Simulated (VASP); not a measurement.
# Fe3N2 (P-62m) in VASP: single point with PBE

Aim: the single point of Fe3N2 with PBE.

Program: VASP 6.6.1. These are calculated values, not measurements. Logs are shortened: lines on timing, memory, paths and dates and some standing lists are left out, and cuts for length are marked.

## 1. The cell of the first run

It takes space group P-62m (No. 189, hexagonal). Conventional cell: a = 4.944 Å, b = 4.944 Å, c = 2.775 Å, α = 90.00°, β = 90.00°, γ = 120.00°. Within 2.3 Å of Fe (site symmetry m2m) lie 2 N at 1.71 Å. N (site symmetry -6) has 3 Fe at 1.71 Å within 2.3 Å.

The cell was generated, and may not be a known phase.

## 2. Single point, PBE, collinear spin, ferromagnetic start

Contents of INCAR:

```
SYSTEM = Fe3N2
  ALGO = Normal
  EDIFF = 1E-6
  ENCUT = 600
  GGA = PE
  GGA_COMPAT = .FALSE.
  ISIF = 2
  ISMEAR = 0
  ISPIN = 2
  LASPH = .TRUE.
  LCHARG = .FALSE.
  LMAXMIX = 4
  LORBIT = 11
  LREAL = .FALSE.
  LWAVE = .FALSE.
  MAGMOM = 4 4 4 0 0
  NBANDS = 29
  NELM = 200
  PREC = Accurate
  SIGMA = 0.15
```

Contents of KPOINTS:

```
k-points
0
G
  3 3 3
  0 0 0
```

Contents of POSCAR:

```
Fe3N2
1.0
    4.9435139451     -0.0000000034      0.0000000000
   -2.4717569696      4.2812086621      0.0000000000
    0.0000000000      0.0000000000      2.7745923400
Fe N
3 2
Direct
    0.6923888008      0.0000000000      0.0000000000
    0.0000000000      0.6923888008      0.0000000000
    0.3076111992      0.3076111992      0.0000000000
    0.3333333333      0.6666666667      0.0000000000
    0.6666666667      0.3333333333      0.0000000000
```

Potentials or basis: VASP PAW PBE potentials, release 64 (Fe, N).

Run with:

```bash
$ cat potpaw_PBE.64/Fe/POTCAR potpaw_PBE.64/N/POTCAR > POTCAR
$ mpirun -np 1 vasp_std > vasp.out
```

OUTCAR:

```text
SYSTEM = Fe3N2
   EDIFF = 1E-6
   ENCUT = 600
   GGA = PE
   ISIF = 2
   ISMEAR = 0
   ISPIN = 2
   LASPH = .TRUE.
   LORBIT = 11
   LREAL = .FALSE.
   NELM = 200
   PREC = Accurate

 ion  position               nearest neighbor table
   1  0.692  0.000  0.000-   5 1.71   4 1.71   2 2.63   3 2.63   2 2.97   3 2.97   3 2.97   2 2.97

   2  0.000  0.692  0.000-   4 1.71   5 1.71   3 2.63   1 2.63   1 2.97   3 2.97   3 2.97   1 2.97

   3  0.308  0.308  0.000-   4 1.71   5 1.71   2 2.63   1 2.63   1 2.97   2 2.97   1 2.97   2 2.97

   4  0.333  0.667  0.000-   2 1.71   1 1.71   3 1.71
   5  0.667  0.333  0.000-   1 1.71   2 1.71   3 1.71

  LATTYP: Found a hexagonal cell.
 ALAT       =     4.9435139451
 C/A-ratio  =     0.5612591308

  Lattice vectors:

 A1 = (   4.9435139451,  -0.0000000034,   0.0000000000)
 A2 = (  -2.4717569696,   4.2812086621,   0.0000000000)
 A3 = (   0.0000000000,   0.0000000000,   2.7745923400)

Analysis of symmetry for initial positions (statically):
=====================================================================
 Subroutine PRICEL returns:
 Original cell was already a primitive cell.

 Routine SETGRP: Setting up the symmetry group for a
 hexagonal supercell.

 Subroutine GETGRP returns: Found 12 space group operations
 (whereof 12 operations were pure point group operations)
 out of a pool of 24 trial point group operations.

The static configuration has the point symmetry D_3h.

Analysis of symmetry for dynamics (positions and initial velocities):
=====================================================================
 Subroutine PRICEL returns:
 Original cell was already a primitive cell.

 Routine SETGRP: Setting up the symmetry group for a
 hexagonal supercell.

 Subroutine GETGRP returns: Found 12 space group operations
 (whereof 12 operations were pure point group operations)
 out of a pool of 24 trial point group operations.

The dynamic configuration has the point symmetry D_3h.

Analysis of structural, dynamic, and magnetic symmetry:
=====================================================================
 Subroutine PRICEL returns:
 Original cell was already a primitive cell.

 Routine SETGRP: Setting up the symmetry group for a
 hexagonal supercell.

 Subroutine GETGRP returns: Found 12 space group operations
 (whereof 12 operations were pure point group operations)
 out of a pool of 24 trial point group operations.

The overall configuration has the point symmetry D_3h.

 Subroutine INISYM returns: Found 12 space group operations
 (whereof 12 operations are pure point group operations),
 and found     1 'primitive' translations

----------------------------------------------------------------------------------------

                                     Primitive cell

  volume of cell :      58.7221

  direct lattice vectors                    reciprocal lattice vectors
     4.943513945 -0.000000003  0.000000000     0.202285259  0.116789449  0.000000000
    -2.471756970  4.281208662  0.000000000     0.000000000  0.233578898  0.000000000
     0.000000000  0.000000000  2.774592340     0.000000000  0.000000000  0.360413307

  length of vectors
     4.943513945  4.943513945  2.774592340     0.233578898  0.233578898  0.360413307

  position of ions in fractional coordinates (direct lattice)
     0.692388801  0.000000000  0.000000000
     1.000000000  0.692388801  0.000000000
     0.307611199  0.307611199  0.000000000
     0.333333333  0.666666667  0.000000000
     0.666666667  0.333333333  0.000000000

  ion indices of the primitive-cell ions
   primitive index   ion index
                 1           1
                 2           2
                 3           3
                 4           4
                 5           5

----------------------------------------------------------------------------------------

 KPOINTS: k-points

Automatic generation of k-mesh.
 Grid dimensions read from file:
 generate k-points for:    3    3    3

 Generating k-lattice:

  Cartesian coordinates                     Fractional coordinates (reciprocal lattice)
     0.067428420  0.038929816  0.000000000     0.333333333  0.000000000  0.000000000
     0.000000000  0.077859633  0.000000000     0.000000000  0.333333333  0.000000000
     0.000000000  0.000000000  0.120137769     0.000000000  0.000000000  0.333333333

  Length of vectors
     0.077859633  0.077859633  0.120137769

  Shift w.r.t. Gamma in fractional coordinates (k-lattice)
     0.000000000  0.000000000  0.000000000

 Subroutine IBZKPT returns following result:
 ===========================================

 Found      6 irreducible k-points:

 Following reciprocal coordinates:
            Coordinates               Weight
  0.000000  0.000000  0.000000      1.000000
  0.333333 -0.000000  0.000000      6.000000
  0.333333  0.333333  0.000000      2.000000
  0.000000  0.000000  0.333333      2.000000
  0.333333 -0.000000  0.333333     12.000000
  0.333333  0.333333  0.333333      4.000000
   k-points           NKPTS =      6   k-points in BZ     NKDIM =      6   number of bands    NBANDS=     29
   number of dos      NEDOS =    301   number of ions     NIONS =      5
   total plane-waves  NPLWV =  38400
   dimension x,y,z NGX =    40 NGY =   40 NGZ =   24
   dimension x,y,z NGXF=    80 NGYF=   80 NGZF=   48
   ions per type =               3   2
   NGX,Y,Z   is equivalent  to a cutoff of  13.45, 13.45, 14.38 a.u.
   NGXF,Y,Z  is equivalent  to a cutoff of  26.90, 26.90, 28.76 a.u.
 SYSTEM =  Fe3N2
   PREC   = accura    normal or accurate (medium, high low for compatibility)
   ISTART =      0    job   : 0-new  1-cont  2-samecut
   ICHARG =      2    charge: 1-file 2-atom 10-const
   ISPIN  =      2    spin polarized calculation?
   LNONCOLLINEAR =      F non collinear calculations
   LSORBIT =      F    spin-orbit coupling
   LASPH  =      T    aspherical Exc in radial PAW
   ENCUT  =  600.0 eV  44.10 Ry    6.64 a.u.   9.87  9.87  5.54*2*pi/ulx,y,z
   NELM   =    200;   NELMIN=  2; NELMDL= -5     # of ELM steps
   EDIFF  = 0.1E-05   stopping-criterion for ELM
   LREAL  =      F    real-space projection
   EDIFFG = 0.1E-04   stopping-criterion for IOM
   NSW    =      0    number of steps for IOM
   IBRION =     -1    ionic relax: 0-MD 1-quasi-New 2-CG
   NFREE  =      0    steps in history (QN), initial steepest desc. (CG)
   ISIF   =      2    stress and relaxation
   ISYM   =      2    0-nonsym 1-usesym 2-fastsym
   POTIM  = 0.5000    time-step for ionic-motion
   TEBEG  =    0.0;   TEEND  =   0.0 temperature during run
   PSTRESS=    0.0 pullay stress
   NELECT =      34.0000    total number of electrons
   NUPDOWN=      -1.0000    fix difference up-down
   EMIN   =  10.00;   EMAX   =-10.00  energy-range for DOS
   EFERMI =   0.00;   METHOD = LEGACY
   ISMEAR =     0;   SIGMA  =   0.15  broadening in eV -4-tet -1-fermi 0-gaus
   EFERMI_NEDOS =   21; number of points for ismear=-14 and -15
   IALGO  =     38    algorithm
   IMIX   =      4    mixing-type and parameters
     AMIX     =   0.40;   BMIX     =  1.00
     AMIX_MAG =   1.60;   BMIX_MAG =  1.00
  volume/ion in A,a.u.               =      11.74        79.26
  Fermi-wavevector in a.u.,A,eV,Ry     =   1.364481  2.578494 25.331425  1.861807
  Thomas-Fermi vector in A             =   2.490793
   LORBIT       =     11    0 simple, 1 ext, 2 COOP (PROOUT), +10 PAW based schemes
   GGA     = PE    functional components
   LHFCALC =     F    Hartree Fock is set to
   AEXX    =    0.0000 exact exchange contribution
   IVDW    =     0    specifies the selected vdW correction
   LEPSILON=     F    determine dielectric tensor
   LRPA    =     F    only Hartree local field effects (RPA)
 spin polarized calculation
 Gauss-broadening in eV      SIGMA  =   0.15
  energy-cutoff  :      600.00
  volume of cell :       58.72
 maximum number of plane-waves:      1967
 NGX is ok and might be reduce to    40

 number of electron      34.0000000 magnetization      12.0000000

 number of electron      34.0000003 magnetization       2.5639232

 Free energy of the ion-electron system (eV)
  ---------------------------------------------------
  ext. energy  EPLUGINS =         0.00000000
  ---------------------------------------------------
  free energy    TOTEN  =       -38.54325376 eV

  energy without entropy =      -38.49778027  energy(sigma->0) =      -38.52051702

 E-fermi :   4.3171     XC(G=0): -11.5531

 val. band max:        4.3139849859   @ k =   0.3333  -0.0000   0.3333
 cond. band min:       4.5150710239   @ k =   0.3333   0.3333   0.0000
 fundamental gap:      0.2010860379
 Fermi energy:         4.3170932775

 spin component 1

 k-point     1 :       0.0000    0.0000    0.0000
  band No.  band energies     occupation
      1     -12.1063      1.00000
      2     -10.9203      1.00000
      3      -2.0476      1.00000
      4      -2.0476      1.00000
      5      -1.0392      1.00000
      6      -1.0392      1.00000
[... 159 lines left out ...]
      6      -1.1381      1.00000
[... 21 lines left out ...]
     28      15.5026      0.00000
     29      15.5026      0.00000
 Fermi energy:         4.3170932775

 spin component 2

 k-point     1 :       0.0000    0.0000    0.0000
  band No.  band energies     occupation
      1     -12.2159      1.00000
      2     -11.0615      1.00000
      3      -1.9041      1.00000
      4      -1.9041      1.00000
      5      -1.0016      1.00000
      6      -1.0016      1.00000
[... 181 lines left out ...]
     28      15.7033      0.00000
     29      15.7033      0.00000

------------------------ aborting loop because EDIFF is reached ----------------------------------------

  FORCE on cell =-STRESS in cart. coord.  units (eV):
  Direction    XX          YY          ZZ          XY          YZ          ZX
  --------------------------------------------------------------------------------------
  -------------------------------------------------------------------------------------
  Total        1.2525138      1.2525138     -0.1370353      0.0000000      0.0000000      0.0000000
  in kB       34.1736797     34.1736797     -3.7388809      0.0000000      0.0000000      0.0000000
  external PRESSURE =      21.5361595 kB  Pullay stress =       0.0000000 kB

 VOLUME and BASIS-vectors are now :
 -----------------------------------------------------------------------------
  energy-cutoff  :      600.00
  volume of cell :       58.72
      direct lattice vectors                 reciprocal lattice vectors
     4.943513945 -0.000000003  0.000000000     0.202285259  0.116789449  0.000000000
    -2.471756970  4.281208662  0.000000000     0.000000000  0.233578898  0.000000000
     0.000000000  0.000000000  2.774592340     0.000000000  0.000000000  0.360413307

 POSITION                                       TOTAL-FORCE (eV/Angst)
 -----------------------------------------------------------------------------------
      3.42283     -0.00000      0.00000         0.275096     -0.000000      0.000000
     -1.71142      2.96426      0.00000        -0.137548      0.238240      0.000000
      0.76034      1.31695      0.00000        -0.137548     -0.238240     -0.000000
      0.00000      2.85414      0.00000        -0.000000     -0.000000      0.000000
      2.47176      1.42707      0.00000        -0.000000     -0.000000      0.000000
 -----------------------------------------------------------------------------------
    total drift:                                0.000005      0.000008      0.000000

  FREE ENERGIE OF THE ION-ELECTRON SYSTEM (eV)
  ---------------------------------------------------
  free  energy   TOTEN  =       -38.5432537624 eV

  energy  without entropy=      -38.4977802747  energy(sigma->0) =      -38.52051702

 total charge

# of ion       s       p       d       tot
------------------------------------------
    1        0.487   0.591   6.504   7.582
    2        0.487   0.591   6.504   7.582
    3        0.487   0.591   6.504   7.582
    4        1.299   2.426   0.000   3.725
    5        1.299   2.426   0.000   3.725
--------------------------------------------------
tot          4.058   6.624  19.512  30.195

 magnetization (x)

# of ion       s       p       d       tot
------------------------------------------
    1        0.015   0.004   0.886   0.904
    2        0.015   0.004   0.886   0.904
    3        0.015   0.004   0.886   0.904
    4       -0.005  -0.095   0.000  -0.100
    5       -0.005  -0.095   0.000  -0.100
--------------------------------------------------
tot          0.036  -0.180   2.657   2.513
```

Run time: 39 s. Hardware: 1 thread of Intel Xeon (Emerald Rapids), shared host; peak memory 0.22 GiB.

Results:

```yaml
Free_energy: -38.5433 eV
Pressure: 2.2 GPa
Largest_force: 0.275 eV/Å
Net_moment: 2.56 μB per cell
Site_moments: Fe +0.90; N -0.10 μB
Valence_electrons_inside_the_program's_atomic_spheres: Fe 7.58; N 3.73
```

Forces on the atoms (eV/Å):
```
Fe   0.275  0.000  0.000
Fe  -0.138  0.238  0.000
Fe  -0.138 -0.238  0.000
N    0.000  0.000  0.000
N    0.000  0.000  0.000
```

Stress tensor (GPa, compression positive):
```
 3.42  0.00  0.00
 0.00  3.42  0.00
 0.00  0.00 -0.37
```

Caveat: the k points lie up to 0.75 Å⁻¹ apart; the run started ferromagnetic, and an antiferromagnetic order may lie lower in energy. With open d or f shells a metallic result of PBE can be an artefact of self-interaction; +U or a hybrid may open a gap.
